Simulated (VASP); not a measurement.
# SnTe2 (P1) in VASP: single point with PBE

Aim: the single point of SnTe2 with PBE.

All numbers are computed with VASP 6.6.1; they aren't measurements. Logs are shortened: lines on timing, memory, paths and dates and some standing lists are left out, and cuts for length are marked.

## Step 1: The cell of the first run

The typed cell holds 3 atoms: a = 5.234 Å, b = 5.234 Å, c = 5.234 Å, α = 60.00°, β = 60.00°, γ = 60.00°.

## Step 2: Single point, PBE

File INCAR:

```
SYSTEM = SnTe2
PREC = Accurate ; ENCUT = 520
EDIFF = 1E-6 ; ISMEAR = -1
SIGMA = 0.086 ; LREAL = .FALSE.
LASPH = .TRUE. ; NELM = 60
ALGO = Normal ; ISIF = 2
LWAVE = .FALSE. ; LCHARG = .FALSE.
GGA = PE ; NBANDS = 20
```

File KPOINTS:

```
regular mesh
0
G
  4 4 4
  0 0 0
```

File POSCAR:

```
SnTe2
1.0
    0.0000000000      3.7010376722      3.7010376722
    3.7010376722      0.0000000000      3.7010376722
    3.7010376722      3.7010376722      0.0000000000
Sn Te
1 2
Direct
    0.0125193268     -0.0229112772     -0.0039063369
    0.2091481008      0.2725270828      0.2501892934
    0.7984609349      0.7083416145      0.7396214906
```

Potentials or basis: VASP PAW PBE potentials, release 64 (Sn_d, Te).

On the command line:

```sh
cat potpaw_PBE.64/Sn_d/POTCAR potpaw_PBE.64/Te/POTCAR > POTCAR
mpirun -np 1 vasp_std > vasp.out
```

OUTCAR:

```text
SYSTEM = SnTe2
   PREC = Accurate
   ENCUT = 520
   EDIFF = 1E-6
   ISMEAR = -1
   LREAL = .FALSE.
   LASPH = .TRUE.
   NELM = 60
   ISIF = 2
   GGA = PE

 ion  position               nearest neighbor table
   1  0.013  0.977  0.996-   2 3.02   3 3.13   3 3.16   3 3.18   2 3.20   2 3.20   3 3.36   2 3.44

   2  0.209  0.273  0.250-   1 3.02   1 3.20   1 3.20   3 3.42   1 3.44   3 3.44   3 3.63
   3  0.798  0.708  0.740-   1 3.13   1 3.16   1 3.18   1 3.36   2 3.42   2 3.44   2 3.63

  LATTYP: Found a face centered cubic cell.
 ALAT       =     7.4020753444

  Lattice vectors:

 A1 = (   0.0000000000,   3.7010376722,   3.7010376722)
 A2 = (   3.7010376722,   0.0000000000,   3.7010376722)
 A3 = (   3.7010376722,   3.7010376722,   0.0000000000)

Analysis of symmetry for initial positions (statically):
=====================================================================
 Subroutine PRICEL returns:
 Original cell was already a primitive cell.

 Routine SETGRP: Setting up the symmetry group for a
 face centered cubic supercell.

 Subroutine GETGRP returns: Found  1 space group operations
 (whereof  1 operations were pure point group operations)
 out of a pool of 48 trial point group operations.

The static configuration has the point symmetry C_1 .

Analysis of symmetry for dynamics (positions and initial velocities):
=====================================================================
 Subroutine PRICEL returns:
 Original cell was already a primitive cell.

 Routine SETGRP: Setting up the symmetry group for a
 face centered cubic supercell.

 Subroutine GETGRP returns: Found  1 space group operations
 (whereof  1 operations were pure point group operations)
 out of a pool of 48 trial point group operations.

The dynamic configuration has the point symmetry C_1 .

 Subroutine INISYM returns: Found  1 space group operations
 (whereof  1 operations are pure point group operations),
 and found     1 'primitive' translations

----------------------------------------------------------------------------------------

                                     Primitive cell

  volume of cell :     101.3913

  direct lattice vectors                    reciprocal lattice vectors
     0.000000000  3.701037672  3.701037672    -0.135097247  0.135097247  0.135097247
     3.701037672  0.000000000  3.701037672     0.135097247 -0.135097247  0.135097247
     3.701037672  3.701037672  0.000000000     0.135097247  0.135097247 -0.135097247

  length of vectors
     5.234057671  5.234057671  5.234057671     0.233995296  0.233995296  0.233995296

  position of ions in fractional coordinates (direct lattice)
     0.012519327  0.977088723  0.996093663
     0.209148101  0.272527083  0.250189293
     0.798460935  0.708341614  0.739621491

  ion indices of the primitive-cell ions
   primitive index   ion index
                 1           1
                 2           2
                 3           3

----------------------------------------------------------------------------------------

 KPOINTS: regular mesh

Automatic generation of k-mesh.
 Grid dimensions read from file:
 generate k-points for:    4    4    4

 Generating k-lattice:

  Cartesian coordinates                     Fractional coordinates (reciprocal lattice)
    -0.033774312  0.033774312  0.033774312     0.250000000  0.000000000  0.000000000
     0.033774312 -0.033774312  0.033774312     0.000000000  0.250000000  0.000000000
     0.033774312  0.033774312 -0.033774312     0.000000000  0.000000000  0.250000000

  Length of vectors
     0.058498824  0.058498824  0.058498824

  Shift w.r.t. Gamma in fractional coordinates (k-lattice)
     0.000000000  0.000000000  0.000000000

 Subroutine IBZKPT returns following result:
 ===========================================

 Found     36 irreducible k-points:

 Following reciprocal coordinates:
            Coordinates               Weight
  0.000000  0.000000  0.000000      1.000000
  0.250000  0.000000  0.000000      2.000000
  0.000000  0.250000  0.000000      2.000000
  0.000000  0.000000  0.250000      2.000000
  0.250000  0.250000  0.250000      2.000000
  0.500000  0.000000  0.000000      1.000000
[... 16 lines left out ...]
  0.250000  0.500000  0.500000      2.000000
  0.500000  0.000000  0.250000      2.000000
 [... further k-points ...]
   k-points           NKPTS =     36   k-points in BZ     NKDIM =     36   number of bands    NBANDS=     20
   number of dos      NEDOS =    301   number of ions     NIONS =      3
   total plane-waves  NPLWV =  64000
   dimension x,y,z NGX =    40 NGY =   40 NGZ =   40
   dimension x,y,z NGXF=    80 NGYF=   80 NGZF=   80
   ions per type =               1   2
   NGX,Y,Z   is equivalent  to a cutoff of  12.70, 12.70, 12.70 a.u.
   NGXF,Y,Z  is equivalent  to a cutoff of  25.41, 25.41, 25.41 a.u.
 SYSTEM =  SnTe2
   PREC   = accura    normal or accurate (medium, high low for compatibility)
   ISTART =      0    job   : 0-new  1-cont  2-samecut
   ICHARG =      2    charge: 1-file 2-atom 10-const
   ISPIN  =      1    spin polarized calculation?
   LNONCOLLINEAR =      F non collinear calculations
   LSORBIT =      F    spin-orbit coupling
   LASPH  =      T    aspherical Exc in radial PAW
   ENCUT  =  520.0 eV  38.22 Ry    6.18 a.u.   9.73  9.73  9.73*2*pi/ulx,y,z
   NELM   =     60;   NELMIN=  2; NELMDL= -5     # of ELM steps
   EDIFF  = 0.1E-05   stopping-criterion for ELM
   LREAL  =      F    real-space projection
   EDIFFG = 0.1E-04   stopping-criterion for IOM
   NSW    =      0    number of steps for IOM
   IBRION =     -1    ionic relax: 0-MD 1-quasi-New 2-CG
   NFREE  =      0    steps in history (QN), initial steepest desc. (CG)
   ISIF   =      2    stress and relaxation
   ISYM   =      2    0-nonsym 1-usesym 2-fastsym
   POTIM  = 0.5000    time-step for ionic-motion
   TEBEG  =    0.0;   TEEND  =   0.0 temperature during run
   PSTRESS=    0.0 pullay stress
   NELECT =      26.0000    total number of electrons
   NUPDOWN=      -1.0000    fix difference up-down
   EMIN   =  10.00;   EMAX   =-10.00  energy-range for DOS
   EFERMI =   0.00;   METHOD = LEGACY
   ISMEAR =    -1;   SIGMA  =   0.09  broadening in eV -4-tet -1-fermi 0-gaus
   EFERMI_NEDOS =   21; number of points for ismear=-14 and -15
   IALGO  =     38    algorithm
   IMIX   =      4    mixing-type and parameters
     AMIX     =   0.40;   BMIX     =  1.00
     AMIX_MAG =   1.60;   BMIX_MAG =  1.00
  volume/ion in A,a.u.               =      33.80       228.07
  Fermi-wavevector in a.u.,A,eV,Ry     =   1.040078  1.965462 14.718260  1.081762
  Thomas-Fermi vector in A             =   2.174637
   LORBIT       =      0    0 simple, 1 ext, 2 COOP (PROOUT), +10 PAW based schemes
   GGA     = PE    functional components
   LHFCALC =     F    Hartree Fock is set to
   AEXX    =    0.0000 exact exchange contribution
   IVDW    =     0    specifies the selected vdW correction
   LEPSILON=     F    determine dielectric tensor
   LRPA    =     F    only Hartree local field effects (RPA)
 non-spin polarized calculation
  energy-cutoff  :      520.00
  volume of cell :      101.39
 maximum number of plane-waves:      2764
 NGX is ok and might be reduce to    40
   NGX = 19   NGY = 19   NGZ = 19

 number of electron      26.0000002 magnetization

 Free energy of the ion-electron system (eV)
  ---------------------------------------------------
  ext. energy  EPLUGINS =         0.00000000
  ---------------------------------------------------
  free energy    TOTEN  =        -9.68193698 eV

  energy without entropy =       -9.61124786  energy(sigma->0) =       -9.64659242

 E-fermi :   5.5770     XC(G=0):  -9.0595

 val. band max:        5.5281195483   @ k =   0.2500   0.2500   0.5000
 cond. band min:       5.6110565761   @ k =   0.0000  -0.2500   0.2500
 fundamental gap:      0.0829370278
 Fermi energy:         5.5770326489

 k-point     1 :       0.0000    0.0000    0.0000
  band No.  band energies     occupation
      1     -15.7939      2.00000
      2     -15.7871      2.00000
      3     -15.7845      2.00000
      4     -15.7772      2.00000
      5     -15.7722      2.00000
      6      -6.9006      2.00000
[... 12 lines left out ...]
     19      10.4735      0.00000
     20      11.1054      0.00000

 k-point     2 :       0.2500    0.0000    0.0000
  band No.  band energies     occupation
      1     -15.7944      2.00000
      2     -15.7863      2.00000
      3     -15.7842      2.00000
      4     -15.7774      2.00000
      5     -15.7724      2.00000
      6      -6.5841      2.00000
[... 12 lines left out ...]
     19      11.8232      0.00000
     20      12.6194      0.00000

 k-point     3 :       0.0000    0.2500    0.0000
  band No.  band energies     occupation
      1     -15.7939      2.00000
      2     -15.7865      2.00000
      3     -15.7843      2.00000
      4     -15.7774      2.00000
      5     -15.7717      2.00000
      6      -6.5215      2.00000
[... 12 lines left out ...]
     19      11.8991      0.00000
     20      11.9805      0.00000

 k-point     4 :       0.0000    0.0000    0.2500
  band No.  band energies     occupation
      1     -15.7932      2.00000
      2     -15.7875      2.00000
      3     -15.7843      2.00000
      4     -15.7769      2.00000
      5     -15.7722      2.00000
      6      -6.5159      2.00000
[... 12 lines left out ...]
     19      11.9554      0.00000
     20      12.1164      0.00000

 k-point     5 :       0.2500    0.2500    0.2500
  band No.  band energies     occupation
      1     -15.7930      2.00000
      2     -15.7877      2.00000
      3     -15.7842      2.00000
      4     -15.7770      2.00000
      5     -15.7722      2.00000
      6      -6.5152      2.00000
[... 12 lines left out ...]
     19      11.9496      0.00000
     20      12.1047      0.00000
[... 353 lines left out ...]
      6      -5.7005      2.00000
[... 12 lines left out ...]
     19      12.6021      0.00000
     20      13.0197      0.00000

 k-point    22 :      -0.2500    0.2500   -0.2500
  band No.  band energies     occupation
      1     -15.7946      2.00000
      2     -15.7863      2.00000
      3     -15.7828      2.00000
      4     -15.7772      2.00000
      5     -15.7719      2.00000
      6      -5.7449      2.00000
[... 12 lines left out ...]
     19      12.3372      0.00000
     20      13.0706      0.00000

 k-point    23 :       0.2500    0.5000    0.5000
  band No.  band energies     occupation
      1     -15.7939      2.00000
      2     -15.7873      2.00000
      3     -15.7830      2.00000
      4     -15.7768      2.00000
      5     -15.7721      2.00000
      6      -5.6695      2.00000
[... 12 lines left out ...]
     19      11.8952      0.00000
     20      13.5958      0.00000

 k-point    24 :       0.5000    0.0000    0.2500
  band No.  band energies     occupation
      1     -15.7951      2.00000
      2     -15.7862      2.00000
      3     -15.7828      2.00000
      4     -15.7771      2.00000
      5     -15.7726      2.00000
      6      -5.8919      2.00000
[... 12 lines left out ...]
     19      12.5484      0.00000
     20      13.4113      0.00000

 [... further k-points ...]
[... 5 lines left out ...]
  --------------------------------------------------------------------------------------
  -------------------------------------------------------------------------------------
  Total        0.6742921      0.6285864      1.3570661     -0.0219925     -1.0523574      1.1270716
  in kB       10.6551145      9.9328764     21.4442607     -0.3475246    -16.6292751     17.8099031
  external PRESSURE =      14.0107506 kB  Pullay stress =       0.0000000 kB

 VOLUME and BASIS-vectors are now :
 -----------------------------------------------------------------------------
  energy-cutoff  :      520.00
  volume of cell :      101.39
      direct lattice vectors                 reciprocal lattice vectors
     0.000000000  3.701037672  3.701037672    -0.135097247  0.135097247  0.135097247
     3.701037672  0.000000000  3.701037672     0.135097247 -0.135097247  0.135097247
     3.701037672  3.701037672  0.000000000     0.135097247  0.135097247 -0.135097247

 POSITION                                       TOTAL-FORCE (eV/Angst)
 -----------------------------------------------------------------------------------
      7.30282      3.73291      3.66258         0.099669     -0.084037      0.116962
      1.93459      1.70003      1.78270        -0.284171      0.297393     -0.262807
      5.35897      5.69250      5.57673         0.184502     -0.213356      0.145845
 -----------------------------------------------------------------------------------
    total drift:                                0.000157      0.000302     -0.000209

  FREE ENERGIE OF THE ION-ELECTRON SYSTEM (eV)
  ---------------------------------------------------
  free  energy   TOTEN  =        -9.6819369805 eV

  energy  without entropy=       -9.6112478611  energy(sigma->0) =       -9.64659242
```

It took 29 s on 1 thread of Intel Xeon 6975P-C (Granite Rapids), shared host; peak memory 0.27 GiB.

Results:

```yaml
Free_energy: -9.6819 eV
Pressure: 1.4 GPa
Largest_force: 0.488 eV/Å
Band_gap_on_the_k_mesh: zero (bands 13 and 14 overlap by 1.39 eV)
```

Forces on the atoms (eV/Å):
```
Sn   0.100 -0.084  0.117
Te  -0.284  0.297 -0.263
Te   0.185 -0.213  0.146
```

Stress tensor (GPa, compression positive):
```
 1.07 -0.03  1.78
-0.03  0.99 -1.66
 1.78 -1.66  2.14
```

Levels at points of the mesh, in eV from the Fermi level:
```
           k point  band 10  band 11  band 12  band 13  band 14  band 15  band 16  band 17
(0.00, 0.00, 0.00)    -2.74    -2.47    -2.14    -1.52    -0.62     0.58     1.86     2.55
(0.50, 0.00, 0.00)    -2.83    -2.67    -2.53    -2.17     0.28     3.36     3.72     4.17
(0.00, 0.50, 0.00)    -2.59    -2.25    -1.91    -1.13     1.03     2.76     3.19     4.64
(0.00, 0.00, 0.50)    -2.52    -2.34    -2.14    -1.28     0.73     2.74     3.42     4.47
(0.50, 0.50, 0.50)    -2.51    -2.32    -2.14    -1.26     0.75     2.73     3.41     4.49
(0.50, 0.50, 0.00)    -4.11    -1.82     0.55     0.58     1.02     2.01     3.94     4.13
(0.00, 0.50, 0.50)    -4.12    -1.81     0.43     0.61     1.11     2.07     3.92     4.22
(0.50, 0.00, 0.50)    -4.12    -1.81     0.42     0.61     1.12     2.08     3.93     4.22
```

Caveat: the k points lie up to 0.37 Å⁻¹ apart, too coarse for converged energies and pressures of a metal; the atoms stand as in a frame of molecular dynamics; spin-orbit coupling is left out, which moves the levels of the heavy elements.
